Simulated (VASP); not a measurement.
# WSe2 in VASP: single point with r2SCAN

Aim: the single point of WSe2 with r2SCAN.

All numbers are computed with VASP 6.6.1; they aren't measurements. Logs are shortened: lines on timing, memory, paths and dates and some standing lists are left out, and cuts for length are marked.

## Step 1: The cell of the first run

The cell holds a slab with vacuum, 3 atoms: a = 3.318 Å, b = 3.318 Å, c = 16.658 Å, α = 90.00°, β = 90.00°, γ = 120.00°.

## Step 2: Single point, r2SCAN (atoms moved at random)

POSCAR reads:

```
WSe2
1.0
    3.3179375931      0.0000000000      0.0000000000
   -1.6589687966      2.8734182438      0.0000000000
    0.0000000000      0.0000000000     16.6581424200
W Se
1 2
Direct
    0.0054659671      0.0053409914      0.0001304895
    0.3386860929      0.6728032086      0.0986602218
    0.3225146066      0.6551891333      0.9012092887
```

INCAR.step1 reads:

```
PREC = Accurate
ENCUT = 520
ISMEAR = 0
SIGMA = 0.05
LREAL = F
LASPH = T
NELM = 100
NBANDS = 20
GGA = PE
ALGO = Normal
EDIFF = 1E-4
LWAVE = T
LCHARG = F
```

INCAR.step2 reads:

```
PREC = Accurate
ENCUT = 520
EDIFF = 1E-7
ISMEAR = 0
SIGMA = 0.05
LREAL = F
LASPH = T
NELM = 100
ALGO = Normal
ISIF = 2
LWAVE = F
LCHARG = F
METAGGA = R2SCAN
LMIXTAU = T
NBANDS = 20
ISTART = 1
```

KPOINTS reads:

```
regular mesh
0
Gamma
  12 12 2
```

Potentials or basis: VASP PAW PBE potentials, release 64 (W_sv, Se).

The run is started by

```bash
$ cat potpaw_PBE.64/W_sv/POTCAR potpaw_PBE.64/Se/POTCAR > POTCAR
$ cp INCAR.step1 INCAR
$ mpirun -np 1 vasp_std > vasp.out
$ cp INCAR.step2 INCAR
$ mpirun -np 1 vasp_std > vasp.out
```

OUTCAR:

```text
PREC = Accurate
   ENCUT = 520
   EDIFF = 1E-7
   ISMEAR = 0
   LREAL = F
   LASPH = T
   NELM = 100
   ISIF = 2
   METAGGA = R2SCAN
   ISTART = 1

 ion  position               nearest neighbor table
   1  0.005  0.005  0.000-   3 2.49   2 2.52   2 2.52   2 2.52   3 2.53   3 2.56
   2  0.339  0.673  0.099-   1 2.52   1 2.52   1 2.52
   3  0.323  0.655  0.901-   1 2.49   1 2.53   1 2.56

  LATTYP: Found a hexagonal cell.
 ALAT       =     3.3179375931
 C/A-ratio  =     5.0206316281

  Lattice vectors:

 A1 = (   3.3179375931,   0.0000000000,   0.0000000000)
 A2 = (  -1.6589687966,   2.8734182438,   0.0000000000)
 A3 = (   0.0000000000,   0.0000000000,  16.6581424200)

Analysis of symmetry for initial positions (statically):
=====================================================================
 Subroutine PRICEL returns:
 Original cell was already a primitive cell.

 Routine SETGRP: Setting up the symmetry group for a
 hexagonal supercell.

 Subroutine GETGRP returns: Found  1 space group operations
 (whereof  1 operations were pure point group operations)
 out of a pool of 24 trial point group operations.

The static configuration has the point symmetry C_1 .

Analysis of symmetry for dynamics (positions and initial velocities):
=====================================================================
 Subroutine PRICEL returns:
 Original cell was already a primitive cell.

 Routine SETGRP: Setting up the symmetry group for a
 hexagonal supercell.

 Subroutine GETGRP returns: Found  1 space group operations
 (whereof  1 operations were pure point group operations)
 out of a pool of 24 trial point group operations.

The dynamic configuration has the point symmetry C_1 .

 Subroutine INISYM returns: Found  1 space group operations
 (whereof  1 operations are pure point group operations),
 and found     1 'primitive' translations

----------------------------------------------------------------------------------------

                                     Primitive cell

  volume of cell :     158.8158

  direct lattice vectors                    reciprocal lattice vectors
     3.317937593  0.000000000  0.000000000     0.301392046  0.174008779  0.000000000
    -1.658968797  2.873418244  0.000000000     0.000000000  0.348017558  0.000000000
     0.000000000  0.000000000 16.658142420     0.000000000  0.000000000  0.060030703

  length of vectors
     3.317937593  3.317937593 16.658142420     0.348017558  0.348017558  0.060030703

  position of ions in fractional coordinates (direct lattice)
     0.005465967  0.005340991  0.000130490
     0.338686093  0.672803209  0.098660222
     0.322514607  0.655189133  0.901209289

  ion indices of the primitive-cell ions
   primitive index   ion index
                 1           1
                 2           2
                 3           3

----------------------------------------------------------------------------------------

 KPOINTS: regular mesh

Automatic generation of k-mesh.
 Grid dimensions read from file:
 generate k-points for:   12   12    2

 Generating k-lattice:

  Cartesian coordinates                     Fractional coordinates (reciprocal lattice)
     0.025116004  0.014500732  0.000000000     0.083333333  0.000000000  0.000000000
     0.000000000  0.029001463  0.000000000     0.000000000  0.083333333  0.000000000
     0.000000000  0.000000000  0.030015351     0.000000000  0.000000000  0.500000000

  Length of vectors
     0.029001463  0.029001463  0.030015351

  Shift w.r.t. Gamma in fractional coordinates (k-lattice)
     0.000000000  0.000000000  0.000000000

 Subroutine IBZKPT returns following result:
 ===========================================

 Found    148 irreducible k-points:

 Following reciprocal coordinates:
            Coordinates               Weight
  0.000000  0.000000  0.000000      1.000000
  0.083333  0.000000  0.000000      2.000000
  0.000000  0.083333  0.000000      2.000000
 -0.083333  0.083333  0.000000      2.000000
  0.166667  0.000000  0.000000      2.000000
  0.000000  0.166667  0.000000      2.000000
[... 16 lines left out ...]
  0.166667  0.083333  0.000000      2.000000
 -0.083333  0.250000  0.000000      2.000000
 [... further k-points ...]
   k-points           NKPTS =    148   k-points in BZ     NKDIM =    148   number of bands    NBANDS=     20
   number of dos      NEDOS =    301   number of ions     NIONS =      3
   total plane-waves  NPLWV =  98784
   dimension x,y,z NGX =    28 NGY =   28 NGZ =  126
   dimension x,y,z NGXF=    56 NGYF=   56 NGZF=  252
   ions per type =               1   2
   NGX,Y,Z   is equivalent  to a cutoff of  14.03, 14.03, 12.57 a.u.
   NGXF,Y,Z  is equivalent  to a cutoff of  28.06, 28.06, 25.15 a.u.
 SYSTEM =  unknown system
   PREC   = accura    normal or accurate (medium, high low for compatibility)
   ISTART =      1    job   : 0-new  1-cont  2-samecut
   ICHARG =      0    charge: 1-file 2-atom 10-const
   ISPIN  =      1    spin polarized calculation?
   LNONCOLLINEAR =      F non collinear calculations
   LSORBIT =      F    spin-orbit coupling
   LASPH  =      T    aspherical Exc in radial PAW
   ENCUT  =  520.0 eV  38.22 Ry    6.18 a.u.   6.17  6.17 30.97*2*pi/ulx,y,z
   NELM   =    100;   NELMIN=  2; NELMDL=  0     # of ELM steps
   EDIFF  = 0.1E-06   stopping-criterion for ELM
   LREAL  =      F    real-space projection
   EDIFFG = 0.1E-05   stopping-criterion for IOM
   NSW    =      0    number of steps for IOM
   IBRION =     -1    ionic relax: 0-MD 1-quasi-New 2-CG
   NFREE  =      0    steps in history (QN), initial steepest desc. (CG)
   ISIF   =      2    stress and relaxation
   ISYM   =      2    0-nonsym 1-usesym 2-fastsym
   POTIM  = 0.5000    time-step for ionic-motion
   TEBEG  =    0.0;   TEEND  =   0.0 temperature during run
   PSTRESS=    0.0 pullay stress
   NELECT =      26.0000    total number of electrons
   NUPDOWN=      -1.0000    fix difference up-down
   EMIN   =  10.00;   EMAX   =-10.00  energy-range for DOS
   EFERMI =   0.00;   METHOD = LEGACY
   ISMEAR =     0;   SIGMA  =   0.05  broadening in eV -4-tet -1-fermi 0-gaus
   EFERMI_NEDOS =   21; number of points for ismear=-14 and -15
   IALGO  =     38    algorithm
   IMIX   =      4    mixing-type and parameters
     AMIX     =   0.40;   BMIX     =  1.00
     AMIX_MAG =   1.60;   BMIX_MAG =  1.00
  volume/ion in A,a.u.               =      52.94       357.25
  Fermi-wavevector in a.u.,A,eV,Ry     =   0.895574  1.692389 10.912587  0.802053
  Thomas-Fermi vector in A             =   2.017923
   LORBIT       =      0    0 simple, 1 ext, 2 COOP (PROOUT), +10 PAW based schemes
   METAGGA = R2SCAN    functional components
   LHFCALC =     F    Hartree Fock is set to
   AEXX    =    0.0000 exact exchange contribution
   IVDW    =     0    specifies the selected vdW correction
   LEPSILON=     F    determine dielectric tensor
   LRPA    =     F    only Hartree local field effects (RPA)
 non-spin polarized calculation
 Gauss-broadening in eV      SIGMA  =   0.05
  energy-cutoff  :      520.00
  volume of cell :      158.82
 maximum number of plane-waves:      4302
 NGX is ok and might be reduce to    28

 number of electron      25.9999998 magnetization

 Free energy of the ion-electron system (eV)
  ---------------------------------------------------
  ext. energy  EPLUGINS =         0.00000000
  ---------------------------------------------------
  free energy    TOTEN  =       -81.73063335 eV

  energy without entropy =      -81.73063335  energy(sigma->0) =      -81.73063335

 E-fermi :  -0.8379     XC(G=0):  -4.8072

 val. band max:       -1.1056416940   @ k =   0.3333   0.3333   0.0000
 cond. band min:       0.4886267527   @ k =   0.3333   0.3333   0.5000
 fundamental gap:      1.5942684467
 Fermi energy:        -0.8378784784

 k-point     1 :       0.0000    0.0000    0.0000
  band No.  band energies     occupation
      1     -77.0866      2.00000
      2     -40.6689      2.00000
      3     -40.5773      2.00000
      4     -40.5713      2.00000
      5     -16.5384      2.00000
      6     -15.1154      2.00000
[... 12 lines left out ...]
     19       4.5441      0.00000
     20       4.5712      0.00000

 k-point     2 :       0.0833    0.0000    0.0000
  band No.  band energies     occupation
      1     -77.0859      2.00000
      2     -40.6658      2.00000
      3     -40.5877      2.00000
      4     -40.5803      2.00000
      5     -16.4323      2.00000
      6     -15.0645      2.00000
[... 12 lines left out ...]
     19       4.6778      0.00000
     20       4.9356      0.00000

 k-point     3 :       0.0000    0.0833    0.0000
  band No.  band energies     occupation
      1     -77.0859      2.00000
      2     -40.6658      2.00000
      3     -40.5929      2.00000
      4     -40.5753      2.00000
      5     -16.4309      2.00000
      6     -15.0664      2.00000
[... 12 lines left out ...]
     19       4.6798      0.00000
     20       4.9287      0.00000

 k-point     4 :      -0.0833    0.0833    0.0000
  band No.  band energies     occupation
      1     -77.0859      2.00000
      2     -40.6658      2.00000
      3     -40.5909      2.00000
      4     -40.5773      2.00000
      5     -16.4315      2.00000
      6     -15.0655      2.00000
[... 12 lines left out ...]
     19       4.6790      0.00000
     20       4.9332      0.00000

 k-point     5 :       0.1667    0.0000    0.0000
  band No.  band energies     occupation
      1     -77.0839      2.00000
      2     -40.6575      2.00000
      3     -40.6300      2.00000
      4     -40.5905      2.00000
      5     -16.1290      2.00000
      6     -14.9191      2.00000
[... 12 lines left out ...]
     19       5.0581      0.00000
     20       5.6479      0.00000
[... 353 lines left out ...]
      6     -14.9719      2.00000
[... 12 lines left out ...]
     19       4.9410      0.00000
     20       5.4943      0.00000

 k-point    22 :      -0.1667    0.0833    0.0000
  band No.  band energies     occupation
      1     -77.0846      2.00000
      2     -40.6601      2.00000
      3     -40.6157      2.00000
      4     -40.5882      2.00000
      5     -16.2272      2.00000
      6     -14.9665      2.00000
[... 12 lines left out ...]
     19       4.9352      0.00000
     20       5.5026      0.00000

 k-point    23 :       0.1667    0.0833    0.0000
  band No.  band energies     occupation
      1     -77.0823      2.00000
      2     -40.6655      2.00000
      3     -40.6501      2.00000
      4     -40.6006      2.00000
      5     -15.8450      2.00000
      6     -14.7883      2.00000
[... 12 lines left out ...]
     19       5.4276      0.00000
     20       6.1009      0.00000

 k-point    24 :      -0.0833    0.2500    0.0000
  band No.  band energies     occupation
      1     -77.0822      2.00000
      2     -40.6705      2.00000
      3     -40.6498      2.00000
      4     -40.5964      2.00000
      5     -15.8372      2.00000
      6     -14.7984      2.00000
[... 12 lines left out ...]
     19       5.4355      0.00000
     20       6.1042      0.00000

 [... further k-points ...]

------------------------ aborting loop because EDIFF is reached ----------------------------------------

  FORCE on cell =-STRESS in cart. coord.  units (eV):
  Direction    XX          YY          ZZ          XY          YZ          ZX
  --------------------------------------------------------------------------------------
  -------------------------------------------------------------------------------------
  Total        0.2065790      0.5380924      1.1233124     -0.1009916     -0.7762150     -0.3341819
  in kB        2.0840263      5.4284249     11.3322855     -1.0188310     -7.8306711     -3.3713194
  external PRESSURE =       6.2815789 kB  Pullay stress =       0.0000000 kB

 VOLUME and BASIS-vectors are now :
 -----------------------------------------------------------------------------
  energy-cutoff  :      520.00
  volume of cell :      158.82
      direct lattice vectors                 reciprocal lattice vectors
     3.317937593  0.000000000  0.000000000     0.301392046  0.174008779  0.000000000
    -1.658968797  2.873418244  0.000000000     0.000000000  0.348017558  0.000000000
     0.000000000  0.000000000 16.658142420     0.000000000  0.000000000  0.060030703

 POSITION                                       TOTAL-FORCE (eV/Angst)
 -----------------------------------------------------------------------------------
      0.00928      0.01535      0.00217        -0.260799     -0.460065     -0.067885
      0.00758      1.93325      1.64350         0.029001     -0.005624      0.379892
     -0.01685      1.88263     15.01247         0.231799      0.465689     -0.312007
 -----------------------------------------------------------------------------------
    total drift:                               -0.000084     -0.000070      0.000168

  FREE ENERGIE OF THE ION-ELECTRON SYSTEM (eV)
  ---------------------------------------------------
  free  energy   TOTEN  =       -81.7306333504 eV

  energy  without entropy=      -81.7306333504  energy(sigma->0) =      -81.73063335
```

Wall time 53 min (1 thread of Intel Xeon 8259CL, shared host); peak memory 0.65 GiB.

Results:

* Free energy: -81.7306 eV
* Largest force: 0.607 eV/Å
* Band gap on the k mesh: 1.59 eV

Forces on the atoms (eV/Å):
```
W   -0.261 -0.460 -0.068
Se   0.029 -0.006  0.380
Se   0.232  0.466 -0.312
```

Caveat: the cell differs from its parent crystal (atoms moved at random); there is no dipole correction, which matters where the two faces differ; the PAW data sets were made with another functional, which shifts forces and pressure a little; spin-orbit coupling is left out, which moves the levels of the heavy elements.
